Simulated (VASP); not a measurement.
# Si3N4: single point with PBEsol

The system is Si3N4.

```xyz
14
Lattice="7.6246 0.0000 0.0000 -3.8123 6.6031 0.0000 0.0000 0.0000 2.9104" Properties=species:S:1:pos:R:3 pbc="T T T"
Si    5.1892    1.1485    0.7276
Si    1.6000    5.0682    2.1828
Si    4.0354    3.9197    0.7276
Si   -1.3769    5.4546    2.1828
Si    2.2123    1.5349    0.7276
Si   -0.2231    2.6834    2.1828
N    -1.0323    2.1790    0.7276
N     5.2214    0.1955    2.1828
N     2.4413    4.6196    0.7276
N     4.8446    4.4241    2.1828
N    -1.4091    6.4076    0.7276
N     1.3709    1.9835    2.1828
N     3.8123    2.2010    0.7276
N     0.0000    4.4021    2.1828
```

| Item | Value |
| --- | --- |
| Program | VASP 6.6.1 |
| Task | single point |
| Functional | PBEsol |
| Potentials or basis | VASP PAW PBE potentials, release 64 (Si, N) |
| Cutoff | 600 eV |
| k mesh | 6 × 6 × 8 |
| Occupations | gaussian, width 0.02 eV |
| Spin | no spin polarisation |

```
Pressure               : 0.1 GPa
Largest force          : 0.005 eV/Å
Band gap on the k mesh : 4.19 eV (least direct gap 4.38 eV)
```

Forces in eV/Å, atoms in the order of the input:
```
Si   0.003 -0.001  0.000
Si   0.002  0.002  0.000
Si  -0.001  0.003  0.000
Si  -0.003  0.001  0.000
Si  -0.002 -0.002  0.000
Si   0.001 -0.003  0.000
N   -0.005 -0.003  0.000
N    0.000 -0.005  0.000
N    0.005 -0.003  0.000
N    0.005  0.003  0.000
N    0.000  0.005  0.000
N   -0.005  0.003  0.000
N    0.000  0.000  0.000
N    0.000  0.000  0.000
```

Levels at points of the mesh, in eV from the valence-band top:
| k point | band 30 | band 31 | band 32 | band 33 | band 34 | band 35 |
| --- | --- | --- | --- | --- | --- | --- |
| (0.00, 0.00, 0.00) | -0.46 | -0.37 | -0.19 | 4.19 | 4.61 | 4.79 |
| (0.50, 0.00, 0.00) | -0.76 | -0.32 | -0.25 | 4.50 | 4.60 | 4.75 |
| (0.00, 0.00, 0.50) | -1.62 | -1.36 | -1.36 | 4.55 | 4.55 | 4.55 |
| (0.50, 0.00, 0.50) | -1.49 | -1.05 | -1.05 | 4.64 | 4.64 | 5.71 |

Run time: 10 min on 1 thread of Oxide Virtual Turin-like Processor, on a shared host, peak memory 0.4 GiB.

Caveat: the PAW data sets were made with another functional, which shifts forces and pressure a little. A k mesh can miss the band edges.
